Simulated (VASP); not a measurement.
# LiY3 in VASP: notebook, part 2 of 2

VASP 6.6.1.

## Step 3: Single point, PBE+D3(BJ)

This run uses another cell than the first one, of 28.24 Å³/atom.

INCAR reads:

```
SYSTEM = LiY3
ALGO = Normal
EDIFF = 1E-6
ENCUT = 520
GGA = PE
ISIF = 2
ISMEAR = -1
IVDW = 12
LASPH = .True.
LCHARG = .False.
LREAL = .False.
LWAVE = .False.
NBANDS = 26
NELM = 80
PREC = Accurate
SIGMA = 0.05
```

KPOINTS reads:

```
k-points
0
Gamma
  6 6 6
  0 0 0
```

POSCAR reads:

```
LiY3
1.0
    0.0000000000      3.8368999627      3.8368999627
    3.8368999627      0.0000000000      3.8368999627
    3.8368999627      3.8368999627      0.0000000000
Y Li
3 1
Direct
    0.5000000000      0.5000000000      0.5000000000
    0.7500000000      0.7500000000      0.7500000000
    0.2500000000      0.2500000000      0.2500000000
    0.0000000000      0.0000000000      0.0000000000
```

Potentials or basis: VASP PAW PBE potentials, release 64 (Y_sv, Li_sv).

The run is started by

```sh
$ cat potpaw_PBE.64/Y_sv/POTCAR potpaw_PBE.64/Li_sv/POTCAR > POTCAR
$ mpirun -np 1 vasp_std > vasp.out
```

Wall time 46 s (1 thread of Intel Xeon Platinum 8488C (Sapphire Rapids), shared host); peak memory 0.25 GiB.

It converged, with:

* Free energy: -21.6791 eV
* Band gap on the k mesh: zero (bands 18 and 19 overlap by 0.83 eV)
* Dispersion energy per atom: -0.309 eV

Levels at points of the mesh, in eV from the Fermi level:
```
           k point  band 15  band 16  band 17  band 18  band 19  band 20  band 21  band 22
(0.00, 0.00, 0.00)    -1.00    -1.00    -0.44    -0.44    -0.44     0.58     0.58     0.58
(0.50, 0.00, 0.00)    -2.10    -0.72    -0.72    -0.03     0.24     0.24     0.65     0.65
(0.50, 0.50, 0.00)    -1.77    -1.43    -1.42     0.39     0.48     0.48     0.79     0.79
```

Caveat: the cutoff is under 1.25 times the usual one of these potentials, so pressure, stress and relaxed cells hold a basis-set (Pulay) error.

## Step 4: Single point, PBE+D3(BJ)

This run uses another cell than the first one, of 28.40 Å³/atom.

INCAR reads:

```
PREC     = Accurate       # precision mode
ENCUT    = 520            # plane-wave cutoff, eV
EDIFF    = 1E-6           # SCF threshold, eV
ISMEAR   = -1             # smearing method
SIGMA    = 0.05           # smearing width, eV
LREAL    = F              # projectors in reciprocal space
LASPH    = T              # aspherical terms in the spheres
NELM     = 80             # most SCF steps
ALGO     = Normal         # electronic algorithm
ISIF     = 2              # what is computed and relaxed
LWAVE    = F              # write WAVECAR
LCHARG   = F              # write CHGCAR
GGA      = PE             # functional
IVDW     = 12             # dispersion correction
NBANDS   = 26             # bands
```

KPOINTS reads:

```
Automatic mesh
0
Gamma
  6 6 6
```

POSCAR reads:

```
LiY3
1.0
    0.0000000000      3.8440732558      3.8440732558
    3.8440732558      0.0000000000      3.8440732558
    3.8440732558      3.8440732558      0.0000000000
Y Li
3 1
Direct
    0.5000000000      0.5000000000      0.5000000000
    0.7500000000      0.7500000000      0.7500000000
    0.2500000000      0.2500000000      0.2500000000
    0.0000000000      0.0000000000      0.0000000000
```

Potentials or basis: VASP PAW PBE potentials, release 64 (Y_sv, Li_sv).

The run is started by

```sh
$ cat potpaw_PBE.64/Y_sv/POTCAR potpaw_PBE.64/Li_sv/POTCAR > POTCAR
$ mpirun -np 1 vasp_std > vasp.out
```

OUTCAR:

```text
PREC = Accurate
   ENCUT = 520
   EDIFF = 1E-6
   ISMEAR = -1
   LREAL = F
   LASPH = T
   NELM = 80
   ISIF = 2
   GGA = PE
   IVDW = 12
 IVDW          = 12

 ion  position               nearest neighbor table
   1  0.500  0.500  0.500-   3 3.33   3 3.33   3 3.33   2 3.33   3 3.33   2 3.33   2 3.33   2 3.33

   2  0.750  0.750  0.750-   1 3.33   1 3.33   1 3.33   1 3.33   4 3.33   4 3.33   4 3.33   4 3.33
                             3 3.84   3 3.84   3 3.84   3 3.84   3 3.84   3 3.84
[... 659 lines left out ...]
  Direction    XX          YY          ZZ          XY          YZ          ZX
  --------------------------------------------------------------------------------------
  -------------------------------------------------------------------------------------
  Total      -0.23410    -0.23410    -0.23410     0.00000     0.00000    -0.00000
  in kB      -3.30144    -3.30144    -3.30144     0.00000     0.00000    -0.00000
  external pressure =       -3.30 kB  Pullay stress =        0.00 kB

 VOLUME and BASIS-vectors are now :
 -----------------------------------------------------------------------------
  energy-cutoff  :      520.00
  volume of cell :      113.61
      direct lattice vectors                 reciprocal lattice vectors
     0.000000000  3.844073256  3.844073256    -0.130070362  0.130070362  0.130070362
     3.844073256  0.000000000  3.844073256     0.130070362 -0.130070362  0.130070362
     3.844073256  3.844073256  0.000000000     0.130070362  0.130070362 -0.130070362

 POSITION                                       TOTAL-FORCE (eV/Angst)
 -----------------------------------------------------------------------------------
      3.84407      3.84407      3.84407         0.000000     -0.000000     -0.000000
      5.76611      5.76611      5.76611         0.000000      0.000000     -0.000000
      1.92204      1.92204      1.92204        -0.000000      0.000000      0.000000
      0.00000      0.00000      0.00000         0.000000     -0.000000     -0.000000
 -----------------------------------------------------------------------------------
    total drift:                               -0.000000      0.000000      0.000000

  FREE ENERGIE OF THE ION-ELECTRON SYSTEM (eV)
  ---------------------------------------------------
  free  energy   TOTEN  =       -21.6782951571 eV

  energy  without entropy=      -21.6438207049  energy(sigma->0) =      -21.66105793
```

Run time: 43 s. Hardware: 1 thread of Intel Xeon Platinum 8488C (Sapphire Rapids), shared host; peak memory 0.26 GiB.

What came out:

```yaml
Free_energy: -21.6783 eV
Band_gap_on_the_k_mesh: zero (bands 18 and 19 overlap by 0.83 eV)
Dispersion_energy_per_atom: -0.308 eV
```

Levels at points of the mesh, in eV from the Fermi level:
```tsv
k point	band 15	band 16	band 17	band 18	band 19	band 20	band 21	band 22
(0.00, 0.00, 0.00)	-0.99	-0.99	-0.44	-0.44	-0.44	0.57	0.57	0.57
(0.50, 0.00, 0.00)	-2.10	-0.71	-0.71	-0.03	0.24	0.24	0.64	0.64
(0.50, 0.50, 0.00)	-1.76	-1.43	-1.43	0.39	0.48	0.48	0.78	0.78
```

Caveat: the cutoff is under 1.25 times the usual one of these potentials, so pressure, stress and relaxed cells hold a basis-set (Pulay) error; three body term missing.

## Step 5: Single point, PBE+D4

This run uses another cell than the first one, of 28.83 Å³/atom.

INCAR reads:

```
SYSTEM = LiY3
  PREC = Accurate
  ENCUT = 520
  EDIFF = 1E-6
  ISMEAR = -1
  SIGMA = 0.05
  LREAL = .FALSE.
  LASPH = .TRUE.
  NELM = 60
  ALGO = Normal
  ISIF = 2
  LWAVE = .FALSE.
  LCHARG = .FALSE.
  GGA = PE
  IVDW = 13
  NBANDS = 26
```

KPOINTS reads:

```
regular mesh
0
G
  6 6 6
  0 0 0
```

POSCAR reads:

```
LiY3
1.0
    0.0000000000      3.8634442238      3.8634442238
    3.8634442238      0.0000000000      3.8634442238
    3.8634442238      3.8634442238      0.0000000000
Y Li
3 1
Direct
    0.5000000000      0.5000000000      0.5000000000
    0.7500000000      0.7500000000      0.7500000000
    0.2500000000      0.2500000000      0.2500000000
    0.0000000000      0.0000000000      0.0000000000
```

Potentials or basis: VASP PAW PBE potentials, release 64 (Y_sv, Li_sv).

The run is started by

```sh
$ cat potpaw_PBE.64/Y_sv/POTCAR potpaw_PBE.64/Li_sv/POTCAR > POTCAR
$ mpirun -np 1 vasp_std > vasp.out
```

OUTCAR:

```text
SYSTEM = LiY3
   PREC = Accurate
   ENCUT = 520
   EDIFF = 1E-6
   ISMEAR = -1
   LREAL = .FALSE.
   LASPH = .TRUE.
   NELM = 60
   ISIF = 2
   GGA = PE
   IVDW = 13

 ion  position               nearest neighbor table
   1  0.500  0.500  0.500-   3 3.35   3 3.35   3 3.35   2 3.35   3 3.35   2 3.35   2 3.35   2 3.35

   2  0.750  0.750  0.750-   1 3.35   1 3.35   1 3.35   1 3.35   4 3.35   4 3.35   4 3.35   4 3.35
                             3 3.86   3 3.86   3 3.86   3 3.86   3 3.86   3 3.86
[... 661 lines left out ...]
  --------------------------------------------------------------------------------------
  -------------------------------------------------------------------------------------
  Total      -0.08814    -0.08814    -0.08814     0.00000     0.00000    -0.00000
  in kB      -1.22443    -1.22443    -1.22443     0.00000     0.00000    -0.00000
  external pressure =       -1.22 kB  Pullay stress =        0.00 kB

 VOLUME and BASIS-vectors are now :
 -----------------------------------------------------------------------------
  energy-cutoff  :      520.00
  volume of cell :      115.33
      direct lattice vectors                 reciprocal lattice vectors
     0.000000000  3.863444224  3.863444224    -0.129418201  0.129418201  0.129418201
     3.863444224  0.000000000  3.863444224     0.129418201 -0.129418201  0.129418201
     3.863444224  3.863444224  0.000000000     0.129418201  0.129418201 -0.129418201

 POSITION                                       TOTAL-FORCE (eV/Angst)
 -----------------------------------------------------------------------------------
      3.86344      3.86344      3.86344         0.000000     -0.000000     -0.000000
      5.79517      5.79517      5.79517        -0.000000     -0.000000      0.000000
      1.93172      1.93172      1.93172         0.000000      0.000000     -0.000000
      0.00000      0.00000      0.00000         0.000000     -0.000000     -0.000000
 -----------------------------------------------------------------------------------
    total drift:                               -0.000000     -0.000000      0.000000

  FREE ENERGIE OF THE ION-ELECTRON SYSTEM (eV)
  ---------------------------------------------------
  free  energy   TOTEN  =       -21.1754797062 eV

  energy  without entropy=      -21.1407119814  energy(sigma->0) =      -21.15809584
```

OSZICAR:

```text
N       E                     dE             d eps       ncg     rms          rms(c)
DAV:   1     0.176114349907E+03    0.17611E+03   -0.17173E+04   832   0.132E+03
DAV:   2    -0.214988222526E+01   -0.17826E+03   -0.17353E+03   980   0.313E+02
DAV:   3    -0.205970905661E+02   -0.18447E+02   -0.17997E+02  1532   0.552E+01
DAV:   4    -0.215254443858E+02   -0.92835E+00   -0.92544E+00  1110   0.150E+01
DAV:   5    -0.215640370490E+02   -0.38593E-01   -0.38583E-01  1288   0.259E+00    0.355E+01
DAV:   6    -0.205173767446E+02    0.10467E+01   -0.20862E+00   890   0.544E+00    0.220E+01
DAV:   7    -0.204905679625E+02    0.26809E-01   -0.24345E+00  1264   0.580E+00    0.309E+00
DAV:   8    -0.204624320218E+02    0.28136E-01   -0.48044E-01   990   0.276E+00    0.878E-01
DAV:   9    -0.204606315830E+02    0.18004E-02   -0.40367E-02  1218   0.115E+00    0.475E-01
DAV:  10    -0.204602938692E+02    0.33771E-03   -0.80982E-03  1120   0.477E-01    0.123E-01
DAV:  11    -0.204602477613E+02    0.46108E-04   -0.13505E-03  1176   0.221E-01    0.383E-02
DAV:  12    -0.204602540689E+02   -0.63076E-05   -0.12145E-04  1148   0.665E-02    0.231E-02
DAV:  13    -0.204602510984E+02    0.29704E-05   -0.11237E-05  1256   0.204E-02    0.680E-03
DAV:  14    -0.204602500880E+02    0.10105E-05   -0.37160E-06   986   0.108E-02    0.715E-03
DAV:  15    -0.204602501163E+02   -0.28315E-07   -0.59501E-07   528   0.622E-03
   1 F= -.21175480E+02 E0= -.21158096E+02  d E =-.347677E-01
```

Wall time 50 s (1 thread of Intel Xeon Platinum 8488C (Sapphire Rapids), shared host); peak memory 0.28 GiB.

Results:

| Property | Result |
| --- | --- |
| Free energy | -21.1755 eV |
| Band gap on the k mesh | zero (bands 18 and 19 overlap by 0.83 eV) |
| Dispersion energy per atom | -0.179 eV |

Caveat: the cutoff is under 1.25 times the usual one of these potentials, so pressure, stress and relaxed cells hold a basis-set (Pulay) error.

## Step 6: Summary

```csv
level,cell,k mesh,cutoff (eV),smearing,second try,gap on the mesh (eV)
PBEsol,"a = 5.515 Å, angles 60.0°, 4 atoms, atomic positions A",4 × 4 × 4,1000,fermi-dirac 0.01 eV,not_converged,none
PBE+D3(BJ),"a = 5.426 Å, angles 60.0°, 4 atoms, atomic positions B",6 × 6 × 6,520,fermi-dirac 0.05 eV,-,none
PBE+D3(BJ),"a = 5.436 Å, angles 60.0°, 4 atoms, atomic positions B",6 × 6 × 6,520,fermi-dirac 0.05 eV,-,none
PBE+D4,"a = 5.464 Å, angles 60.0°, 4 atoms, atomic positions B",6 × 6 × 6,520,fermi-dirac 0.05 eV,-,none
```

Alike in all rows: task single point; potentials or basis VASP PAW PBE potentials, release 64 (Y_sv, Li_sv); no spin polarisation.

Caveats: the cutoff is under 1.25 times the usual one of these potentials, so pressure, stress and relaxed cells hold a basis-set (Pulay) error (at least some runs); the PAW data sets were made with another functional, which shifts forces and pressure a little (at least some runs); three body term missing (at least some runs).

Total energies depend on the potentials used, so only differences within one code and one set of settings carry meaning.
